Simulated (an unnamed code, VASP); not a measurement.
# MoS2: VASP beside the unnamed code

```
Mo S
1.0
     1.58000    0.91221    6.15000
    -1.58000    0.91221    6.15000
     0.00000   -1.82443    6.15000
Mo S
1 2
Direct
  0.00109 0.99465 0.00229
  0.39382 0.43175 0.43359
  0.24200 0.24394 0.26031
```

Change from the starting cell: atoms moved at random, drawn with an rms of 0.05 Å.

Alike in both runs: task single point; functional PBE; k mesh 10 × 10 × 10; occupations fermi-dirac, width 0.05 eV; no spin polarisation.

|  | VASP | unnamed code |
| --- | --- | --- |
| version | VASP 6.6.1 | unnamed code |
| potentials or method | VASP PAW PBE potentials, release 64 (Mo_sv, S), cutoff 520 eV | all-electron LAPW, scalar-relativistic |

|  | VASP | unnamed code | unnamed code less VASP |
| --- | --- | --- | --- |
| gap on the k mesh at the Fermi level (eV) | 0.91 | 0.89 | -0.012 |
| least direct gap on the mesh (eV) | 1.92 | 1.91 | -0.009 |
| pressure (GPa) | 1.9 | 2.0 | +0.14 |
| traceless stress, the component that is largest in VASP (GPa) | 2.07 | 2.08 | +0.005 |
| rms of the force components (eV/Å) | 0.513 | 0.513 | -0.0005 |

Atom by atom the forces differ by 0.007 eV/Å (rms over components). The unnamed code ran all-electron here, and VASP with PAW potentials.

Cost of the runs:

- unnamed code: 251 s of wall time on 2 threads of an Arm Neoverse V1, started by `dft run input.yaml --threads 2 --pin off --max-ram 6144MiB --backend cpu --events-out ev --progress --plain --runs-dir out`.

Each time is that of a single run on a host shared with other jobs, which can slow it. A run may also have computed things that aren't shown. The unnamed code was a development build. These times show the scale of the cost.
